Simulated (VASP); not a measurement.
# Sr4HfO (P4/mmm) in VASP: a series of runs, part 2 of 2

VASP 6.6.1.

**4. Relaxation of cell and atoms, PBE**

This run uses another cell than the first one, of 24.11 Å³/atom.

INCAR

```
SYSTEM = Sr4HfO
PREC = Accurate
ENCUT = 600
EDIFF = 1E-7
ISMEAR = 0
SIGMA = 0.1
LREAL = .False.
LASPH = .True.
NELM = 80
ALGO = Normal
ISIF = 3
LWAVE = .False.
LCHARG = .False.
GGA = PE
IBRION = 2
NSW = 90
EDIFFG = -0.04
```

KPOINTS

```
regular mesh
0
Gamma
  4 4 4
  0 0 0
```

POSCAR

```
Sr4HfO
1.0
    4.4531106900      0.0000000000      0.0000000000
    0.0000000000      4.4531106900      0.0000000000
    0.0000000000      0.0000000000      7.2937446000
Sr Hf O
4 1 1
Direct
    0.5000000000      0.5000000000      0.7959481500
    0.5000000000      0.5000000000      0.2040518500
    0.5000000000      0.0000000000      0.5000000000
    0.0000000000      0.5000000000      0.5000000000
    0.0000000000      0.0000000000      0.0000000000
    0.5000000000      0.5000000000      0.5000000000
```

Command:

```bash
$ cat potpaw_PBE.64/Sr_sv/POTCAR potpaw_PBE.64/Hf_pv/POTCAR potpaw_PBE.64/O/POTCAR > POTCAR
$ mpirun -np 1 vasp_std > vasp.out
```

It took 20 min on 1 thread of AMD EPYC 7R43 (Zen 3), shared host; peak memory 0.29 GiB.

Results (log left out):

```
Free energy                           : -22.7115 eV
Relaxed volume                        : 35.88 Å³/atom
Relaxed cell                          : a = 4.853 Å, b = 4.853 Å, c = 9.141 Å, α = 90.00°, β = 90.00°, γ = 90.00°
Space group after relaxing (to 0.1 Å) : P4/mmm (No. 123)
Energy gained by relaxing             : 662.3 meV/atom
Ionic steps                           : 11
Pressure after relaxing               : 0.0 GPa
Largest force after relaxing          : 0.013 eV/Å
Band gap on the k mesh                : zero (bands 28 and 29 overlap by 0.24 eV)
```

Forces in eV/Å, atoms in the order of the input:
```
Sr   0.000  0.000  0.013
Sr   0.000  0.000 -0.013
Sr   0.000  0.000  0.000
Sr   0.000  0.000  0.000
Hf   0.000  0.000  0.000
O    0.000  0.000  0.000
```

The path:
```tsv
step	energy change (eV)	largest force (eV/Å)	pressure (GPa)	volume (Å³)
1	0.0000	4.0379	23.48	144.64
2	-3.5122	1.0738	-2.54	231.86
3	-3.7775	0.5243	0.60	204.16
4	-3.7796	0.6014	0.17	207.07
5	-3.7797	0.5653	0.37	205.67
6	-3.8825	0.2340	0.28	208.09
7	-3.9537	0.2261	0.23	211.91
8	-3.9543	0.2693	0.23	212.30
9	-3.9647	0.1832	-0.03	214.59
10	-3.9690	0.0915	-0.32	217.32
11	-3.9736	0.0130	0.05	215.29
```

Final structure:
```
Sr Hf O
1.0
     4.85312    0.00000    0.00000
     0.00000    4.85312    0.00000
     0.00000    0.00000    9.14081
Sr Hf O
4 1 1
Direct
  0.50000 0.50000 0.81333
  0.50000 0.50000 0.18667
  0.50000 0.00000 0.50000
  0.00000 0.50000 0.50000
  0.00000 0.00000 0.00000
  0.50000 0.50000 0.50000
```

Levels at points of the mesh, in eV from the Fermi level:
| k point | band 24 | band 25 | band 26 | band 27 | band 28 | band 29 | band 30 | band 31 | band 32 | band 33 |
| --- | --- | --- | --- | --- | --- | --- | --- | --- | --- | --- |
| (0.00, 0.00, 0.00) | -3.45 | -1.73 | -1.21 | -0.66 | 0.19 | 0.51 | 0.69 | 0.69 | 0.92 | 1.17 |
| (0.50, 0.00, 0.00) | -2.50 | -1.57 | -0.92 | -0.66 | -0.24 | 0.16 | 0.38 | 0.83 | 1.22 | 1.67 |
| (0.50, 0.50, 0.00) | -1.78 | -0.71 | -0.55 | -0.07 | -0.07 | 0.17 | 0.17 | 0.48 | 0.48 | 0.88 |
| (0.00, 0.00, 0.50) | -3.45 | -2.57 | -0.57 | -0.36 | -0.17 | 0.60 | 0.80 | 0.82 | 0.82 | 0.84 |
| (0.50, 0.00, 0.50) | -2.46 | -1.15 | -1.07 | -1.02 | -0.43 | 0.11 | 0.42 | 1.20 | 1.33 | 1.84 |
| (0.50, 0.50, 0.50) | -1.92 | -0.57 | -0.15 | -0.15 | 0.00 | 0.00 | 0.06 | 0.56 | 1.10 | 1.10 |

Caveat: the volume moved by over 15 % at a fixed basis, so the end points are rough; spin-orbit coupling is left out, which moves the levels of the heavy elements.

**5. Single point, PBE**

This run uses another cell than the first one, of 36.04 Å³/atom.

INCAR

```
SYSTEM = Sr4HfO
  PREC = Accurate
  ENCUT = 520
  EDIFF = 1E-6
  ISMEAR = 0
  SIGMA = 0.1
  LREAL = .FALSE.
  LASPH = .TRUE.
  NELM = 60
  ALGO = Normal
  ISIF = 2
  LWAVE = .FALSE.
  LCHARG = .FALSE.
  GGA = PE
  NBANDS = 37
```

KPOINTS

```
regular mesh
0
G
  8 8 4
  0 0 0
```

POSCAR

```
Sr4HfO
1.0
    4.8371100288      0.0000000000      0.0000000000
    0.0000000000      4.8371100288      0.0000000000
    0.0000000000      0.0000000000      9.2426681230
Sr Hf O
4 1 1
Direct
    0.5000000000      0.5000000000      0.8136576662
    0.5000000000      0.5000000000      0.1863423338
    0.5000000000      0.0000000000      0.5000000000
    0.0000000000      0.5000000000      0.5000000000
    0.0000000000      0.0000000000      0.0000000000
    0.5000000000      0.5000000000      0.5000000000
```

Potentials or basis: VASP PAW PBE potentials, release 64 (Sr_sv, Hf_pv, O).

Command:

```bash
$ cat potpaw_PBE.64/Sr_sv/POTCAR potpaw_PBE.64/Hf_pv/POTCAR potpaw_PBE.64/O/POTCAR > POTCAR
$ mpirun -np 1 vasp_std > vasp.out
```

OUTCAR:

```text
SYSTEM = Sr4HfO
   PREC = Accurate
   ENCUT = 520
   EDIFF = 1E-6
   ISMEAR = 0
   LREAL = .FALSE.
   LASPH = .TRUE.
   NELM = 60
   ISIF = 2
   GGA = PE

 ion  position               nearest neighbor table
   1  0.500  0.500  0.814-   6 2.90   2 3.44   4 3.78   3 3.78   3 3.78   4 3.78   5 3.83   5 3.83
                             5 3.83   5 3.83
   2  0.500  0.500  0.186-   6 2.90   1 3.44   4 3.78   3 3.78   3 3.78   4 3.78   5 3.83   5 3.83
                             5 3.83   5 3.83
   3  0.500  0.000  0.500-   6 2.42   6 2.42   4 3.42   4 3.42   4 3.42   4 3.42   1 3.78   2 3.78
                             1 3.78   2 3.78
   4  0.000  0.500  0.500-   6 2.42   6 2.42   3 3.42   3 3.42   3 3.42   3 3.42   2 3.78   2 3.78
                             1 3.78   1 3.78
   5  0.000  0.000  0.000-   1 3.83   2 3.83   1 3.83   2 3.83   1 3.83   2 3.83   1 3.83   2 3.83

   6  0.500  0.500  0.500-   3 2.42   4 2.42   3 2.42   4 2.42   1 2.90   2 2.90

  LATTYP: Found a simple tetragonal cell.
 ALAT       =     4.8371100288
 C/A-ratio  =     1.9107831056

  Lattice vectors:

 A1 = (   4.8371100288,   0.0000000000,   0.0000000000)
 A2 = (   0.0000000000,   4.8371100288,   0.0000000000)
 A3 = (   0.0000000000,   0.0000000000,   9.2426681230)

Analysis of symmetry for initial positions (statically):
=====================================================================
 Subroutine PRICEL returns:
 Original cell was already a primitive cell.

 Routine SETGRP: Setting up the symmetry group for a
 simple tetragonal supercell.

 Subroutine GETGRP returns: Found 16 space group operations
 (whereof 16 operations were pure point group operations)
 out of a pool of 16 trial point group operations.

The static configuration has the point symmetry D_4h.

Analysis of symmetry for dynamics (positions and initial velocities):
=====================================================================
 Subroutine PRICEL returns:
[... 140 lines left out ...]
  Thomas-Fermi vector in A             =   2.178183
   LORBIT       =      0    0 simple, 1 ext, 2 COOP (PROOUT), +10 PAW based schemes
   GGA     = PE    functional components
   LHFCALC =     F    Hartree Fock is set to
   AEXX    =    0.0000 exact exchange contribution
   IVDW    =     0    specifies the selected vdW correction
   LEPSILON=     F    determine dielectric tensor
   LRPA    =     F    only Hartree local field effects (RPA)
 non-spin polarized calculation
 Gauss-broadening in eV      SIGMA  =   0.10
  energy-cutoff  :      520.00
  volume of cell :      216.26
 maximum number of plane-waves:      5896
 NGX is ok and might be reduce to    36

 number of electron      55.9999993 magnetization

 Free energy of the ion-electron system (eV)
  ---------------------------------------------------
  ext. energy  EPLUGINS =         0.00000000
  ---------------------------------------------------
  free energy    TOTEN  =       -22.76389534 eV

  energy without entropy =      -22.72470629  energy(sigma->0) =      -22.74430082

 E-fermi :   2.2504     XC(G=0):  -8.3399

 val. band max:        2.2483091028   @ k =   0.5000   0.3750   0.2500
 cond. band min:       2.2575843015   @ k =   0.5000   0.5000   0.5000
 fundamental gap:      0.0092751987
 Fermi energy:         2.2504065523

 k-point     1 :       0.0000    0.0000    0.0000
  band No.  band energies     occupation
      1     -33.8425      2.00000
      2     -33.7638      2.00000
      3     -33.7401      2.00000
      4     -33.6698      2.00000
      5     -30.0227      2.00000
      6     -29.9292      2.00000
[... 949 lines left out ...]
     36       4.1316      0.00000
     37       4.4835      0.00000

 [... further k-points ...]

------------------------ aborting loop because EDIFF is reached ----------------------------------------

  FORCE on cell =-STRESS in cart. coord.  units (eV):
  Direction    XX          YY          ZZ          XY          YZ          ZX
  --------------------------------------------------------------------------------------
  -------------------------------------------------------------------------------------
  Total        0.2594014      0.2594014      0.0765804      0.0000000      0.0000000      0.0000000
  in kB        1.9218238      1.9218238      0.5673600      0.0000000      0.0000000      0.0000000
  external PRESSURE =       1.4703359 kB  Pullay stress =       0.0000000 kB

 VOLUME and BASIS-vectors are now :
 -----------------------------------------------------------------------------
  energy-cutoff  :      520.00
  volume of cell :      216.26
      direct lattice vectors                 reciprocal lattice vectors
     4.837110029  0.000000000  0.000000000     0.206735012  0.000000000  0.000000000
     0.000000000  4.837110029  0.000000000     0.000000000  0.206735012  0.000000000
     0.000000000  0.000000000  9.242668123     0.000000000  0.000000000  0.108193866

 POSITION                                       TOTAL-FORCE (eV/Angst)
 -----------------------------------------------------------------------------------
      2.41856      2.41856      7.52037         0.000000      0.000000      0.010859
      2.41856      2.41856      1.72230         0.000000     -0.000000     -0.010859
      2.41856      0.00000      4.62133         0.000000      0.000000     -0.000000
      0.00000      2.41856      4.62133         0.000000      0.000000     -0.000000
      0.00000      0.00000      0.00000         0.000000      0.000000     -0.000000
      2.41856      2.41856      4.62133         0.000000      0.000000     -0.000000
 -----------------------------------------------------------------------------------
    total drift:                                0.000000      0.000000      0.000000

  FREE ENERGIE OF THE ION-ELECTRON SYSTEM (eV)
  ---------------------------------------------------
  free  energy   TOTEN  =       -22.7638953438 eV

  energy  without entropy=      -22.7247062890  energy(sigma->0) =      -22.74430082
```

OSZICAR:

```text
N       E                     dE             d eps       ncg     rms          rms(c)
DAV:   1     0.368824576070E+03    0.36882E+03   -0.27325E+04  3410   0.134E+03
DAV:   2     0.778705519426E+01   -0.36104E+03   -0.35363E+03  4008   0.325E+02
DAV:   3    -0.260750533408E+02   -0.33862E+02   -0.33438E+02  5100   0.749E+01
DAV:   4    -0.281485565767E+02   -0.20735E+01   -0.20619E+01  4956   0.172E+01
DAV:   5    -0.282688202337E+02   -0.12026E+00   -0.12017E+00  4751   0.283E+00    0.362E+01
DAV:   6    -0.233046095393E+02    0.49642E+01   -0.39534E+01  4475   0.156E+01    0.278E+01
DAV:   7    -0.231501462594E+02    0.15446E+00   -0.18147E+01  4302   0.765E+00    0.196E+01
DAV:   8    -0.229076201605E+02    0.24253E+00   -0.47946E+00  4194   0.581E+00    0.441E+00
DAV:   9    -0.227598289544E+02    0.14779E+00   -0.12725E+00  4098   0.275E+00    0.212E+00
DAV:  10    -0.227677068878E+02   -0.78779E-02   -0.14963E-01  4522   0.105E+00    0.810E-01
DAV:  11    -0.227638893272E+02    0.38176E-02   -0.26415E-02  4289   0.511E-01    0.440E-01
DAV:  12    -0.227639656268E+02   -0.76300E-04   -0.21446E-03  4495   0.166E-01    0.255E-01
DAV:  13    -0.227638909227E+02    0.74704E-04   -0.60831E-04  4563   0.131E-01    0.788E-02
DAV:  14    -0.227638938424E+02   -0.29196E-05   -0.17602E-04  4623   0.536E-02    0.200E-02
DAV:  15    -0.227638951454E+02   -0.13030E-05   -0.27011E-05  4346   0.189E-02    0.145E-02
DAV:  16    -0.227638953438E+02   -0.19845E-06   -0.23950E-06  3308   0.674E-03
   1 F= -.22763895E+02 E0= -.22744301E+02  d E =-.391891E-01
```

Wall time 5.9 min (1 thread of AMD EPYC 7R43 (Zen 3), shared host); peak memory 0.45 GiB.

Results:

```yaml
Free_energy: -22.7639 eV
Pressure: 0.1 GPa
Largest_force: 0.011 eV/Å
Band_gap_on_the_k_mesh: zero (bands 28 and 29 overlap by 0.35 eV)
```

Forces on the atoms (eV/Å):
```
Sr   0.000  0.000  0.011
Sr   0.000  0.000 -0.011
Sr   0.000  0.000  0.000
Sr   0.000  0.000  0.000
Hf   0.000  0.000  0.000
O    0.000  0.000  0.000
```

Levels at points of the mesh, in eV from the Fermi level:
| k point | band 25 | band 26 | band 27 | band 28 | band 29 | band 30 | band 31 | band 32 |
| --- | --- | --- | --- | --- | --- | --- | --- | --- |
| (0.00, 0.00, 0.00) | -1.72 | -1.19 | -0.65 | 0.17 | 0.53 | 0.73 | 0.73 | 0.95 |
| (0.50, 0.00, 0.00) | -1.55 | -0.91 | -0.65 | -0.20 | 0.15 | 0.40 | 0.82 | 1.22 |
| (0.50, 0.50, 0.00) | -0.72 | -0.50 | -0.04 | -0.04 | 0.17 | 0.17 | 0.50 | 0.50 |
| (0.00, 0.00, 0.50) | -2.53 | -0.58 | -0.36 | -0.18 | 0.60 | 0.84 | 0.84 | 0.86 |
| (0.50, 0.00, 0.50) | -1.14 | -1.05 | -0.98 | -0.41 | 0.11 | 0.43 | 1.19 | 1.35 |
| (0.50, 0.50, 0.50) | -0.59 | -0.12 | -0.12 | 0.01 | 0.01 | 0.11 | 0.57 | 1.08 |

Caveat: spin-orbit coupling is left out, which moves the levels of the heavy elements.

**6. Summary**

| task | cell | k mesh | cutoff (eV) | gap on the mesh (eV) | pressure (GPa) | largest force (eV/Å) |
| --- | --- | --- | --- | --- | --- | --- |
| single point | a = 4.845, b = 4.845, c = 9.239 Å, 6 atoms, atomic positions A | 4 × 4 × 4 | 520 | none | 0.1 | 0.03 |
| single point | a = 4.453, b = 4.453, c = 7.294 Å, 6 atoms, atomic positions B | 4 × 4 × 4 | 520 | none | 23.5 | 4.04 |
| relaxation of cell and atoms | relaxed from a = 4.453, b = 4.453, c = 7.294 Å, 6 atoms, atomic positions B | 4 × 4 × 4 | 600 | none | 0.0 | 0.01 |
| single point | a = 4.837, b = 4.837, c = 9.243 Å, 6 atoms, atomic positions C | 8 × 8 × 4 | 520 | none | 0.1 | 0.01 |

Alike in all rows: level PBE; potentials or basis VASP PAW PBE potentials, release 64 (Sr_sv, Hf_pv, O); no spin polarisation; smearing gaussian 0.1 eV.

Caveats: spin-orbit coupling is left out, which moves the levels of the heavy elements; the cell stands under pressure (at least some runs); forces of over 1 eV/Å act on the atoms, so gaps and moduli don't describe the material at rest (at least some runs); the volume moved by over 15 % at a fixed basis, so the end points are rough (at least some runs).

Total energies depend on the potentials used, so only differences within one code and one set of settings carry meaning.
